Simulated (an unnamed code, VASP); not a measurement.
## One calculation of SnSe, two programs

Contents of POSCAR:

```
SnSe
1.0
    4.1575119741      0.0000000000      0.0000000000
    0.0000000000      4.1575119741      0.0000000000
    0.0000000000      0.0000000000     10.9898489675
Sn Se
2 2
Direct
    0.5000000000      0.0000000000      0.3713940256
    0.0000000000      0.5000000000      0.6286059744
    0.5000000000      0.0000000000      0.6150878817
    0.0000000000      0.5000000000      0.3849121183
```

File INCAR.step1:

```
PREC     = Accurate       # precision mode
ENCUT    = 520            # plane-wave cutoff, eV
ISMEAR   = 0              # smearing method
SIGMA    = 0.05           # smearing width, eV
LREAL    = F              # projectors in reciprocal space
LASPH    = T              # aspherical terms in the spheres
NELM     = 80             # most SCF steps
NBANDS   = 28             # bands
GGA      = PE             # functional
ALGO     = Normal         # electronic algorithm
EDIFF    = 1E-4           # SCF threshold, eV
LWAVE    = T              # write WAVECAR
LCHARG   = F              # write CHGCAR
```

Contents of INCAR.step2:

```
PREC     = Accurate       # precision mode
ENCUT    = 520            # plane-wave cutoff, eV
EDIFF    = 1E-6           # SCF threshold, eV
ISMEAR   = 0              # smearing method
SIGMA    = 0.05           # smearing width, eV
LREAL    = F              # projectors in reciprocal space
LASPH    = T              # aspherical terms in the spheres
NELM     = 80             # most SCF steps
ALGO     = Normal         # electronic algorithm
ISIF     = 2              # what is computed and relaxed
LWAVE    = F              # write WAVECAR
LCHARG   = F              # write CHGCAR
METAGGA  = R2SCAN         # meta-GGA
LMIXTAU  = T            
NBANDS   = 28             # bands
ISTART   = 1
```

KPOINTS

```
regular mesh
0
Gamma
  6 6 4
```

Input for the unnamed code:

```yaml
crystal:
  lattice:
    - [4.1575119741, 0.0, 0.0]
    - [0.0, 4.1575119741, 0.0]
    - [0.0, 0.0, 10.9898489675]
  atoms:
    - { symbol: Sn, position: [0.5, 0.0, 0.3713940256] }
    - { symbol: Sn, position: [0.0, 0.5, 0.6286059744] }
    - { symbol: Se, position: [0.5, 0.0, 0.6150878817] }
    - { symbol: Se, position: [0.0, 0.5, 0.3849121183] }
basis:
  ecutwfc: 500
kpoints:
  mp_grid: { grid: [6, 6, 4] }
hamiltonian:
  xc: r2scan
scf:
  occupations: { method: gaussian, width: 0.05 }
output:
  forces: true
  stress: true
  eigenvalues: true
  write_density: true
  write_potential: true
  elf: true
  volumetric_format: npy
```

Change from the starting cell: strain -0.030 along x and y, +0.000 along z, atoms carried along.

Alike in both runs: task single point; functional r2SCAN; k mesh 6 × 6 × 4; occupations gaussian, width 0.05 eV; no spin polarisation.

```csv
,VASP,unnamed code
version,VASP 6.6.1,unnamed code
potentials or method,"VASP PAW PBE potentials, release 64 (Sn_d, Se)","scalar-relativistic, plane waves, PAW"
plane-wave cutoff (eV),520,500
valence electrons in the cell,40,60
```

The unnamed code gave:

```
gap on the k mesh at the Fermi level (eV) : 1.39
least direct gap on the mesh (eV)         : 1.75
rms of the force components (eV/Å)        : 0.087
```

**Question.** Estimate VASP's values.

**Answer.** gap on the k mesh at the Fermi level (eV): 1.38; least direct gap on the mesh (eV): 1.74; rms of the force components (eV/Å): 0.095.

VASP's potentials were made for PBE, not for r2SCAN. Atom by atom the forces differ by 0.009 eV/Å (rms over components). The functional is the same, so the differences come from potentials, cutoffs and numerics. VASP's potentials hold 40 valence electrons a cell and the unnamed code's 60, so a difference there can come from the potentials and not from the codes. The unnamed code's warnings: xc potential rough in thin density.

Cost of the runs:

|  | unnamed code | VASP |
| --- | --- | --- |
| wall time | 31 s | not given |
| run on | 2 threads | 1 core |
| processor | Intel Xeon at 2.5 GHz (Skylake/Cascade Lake) | Intel Xeon Platinum 8375C (Ice Lake) |
| launch command | `dft run input.yaml --threads 2 --pin off --max-ram 5120MiB --backend cpu --events-out ev --progress --plain --runs-dir out` | `mpirun -np 1 vasp_std > vasp.out` |

Each time is that of a single run on a host shared with other jobs, which can slow it. A run may also have computed things that aren't shown. The unnamed code was a development build. These times show the scale of the cost.
